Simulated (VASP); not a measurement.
A run of VASP 6.6.1:

Contents of POSCAR:

```
Ti
1.0
    0.0000000000      2.1315000000      2.1315000000
    2.1315000000      0.0000000000      2.1315000000
    2.1315000000      2.1315000000      0.0000000000
Ti
1
Direct
    0.0000000000      0.0000000000      0.0000000000
```

File INCAR.step1:

```
ALGO = Normal
EDIFF = 1E-4
ENCUT = 520
GGA = PE
ISMEAR = 0
LASPH = T
LCHARG = F
LREAL = F
LWAVE = T
NBANDS = 12
NELM = 100
PREC = Accurate
SIGMA = 0.15
```

INCAR.step2

```
ALGO = Normal
EDIFF = 1E-7
ENCUT = 520
ISIF = 2
ISMEAR = 0
ISTART = 1
LASPH = T
LCHARG = F
LMIXTAU = T
LREAL = F
LWAVE = F
METAGGA = R2SCAN
NBANDS = 12
NELM = 100
PREC = Accurate
SIGMA = 0.15
```

File KPOINTS:

```
k-points
0
Gamma
  20 20 20
```

Potentials or basis: VASP PAW PBE potentials, release 64 (Ti_sv).

Command:

```sh
$ cat potpaw_PBE.64/Ti_sv/POTCAR > POTCAR
$ cp INCAR.step1 INCAR
$ mpirun -np 1 vasp_std > vasp.out
$ cp INCAR.step2 INCAR
$ mpirun -np 1 vasp_std > vasp.out
```

Hardware: 1 thread of Intel(R) Xeon(R) Platinum 8375C CPU @ 2.90GHz (Ice Lake), with other jobs on the host.

Task: Estimate the wall time of this run.

Result: It took 3.9 min on 1 thread of Intel(R) Xeon(R) Platinum 8375C CPU @ 2.90GHz (Ice Lake), with other jobs on the host, peak memory 0.18 GiB. Counts: k points 256.
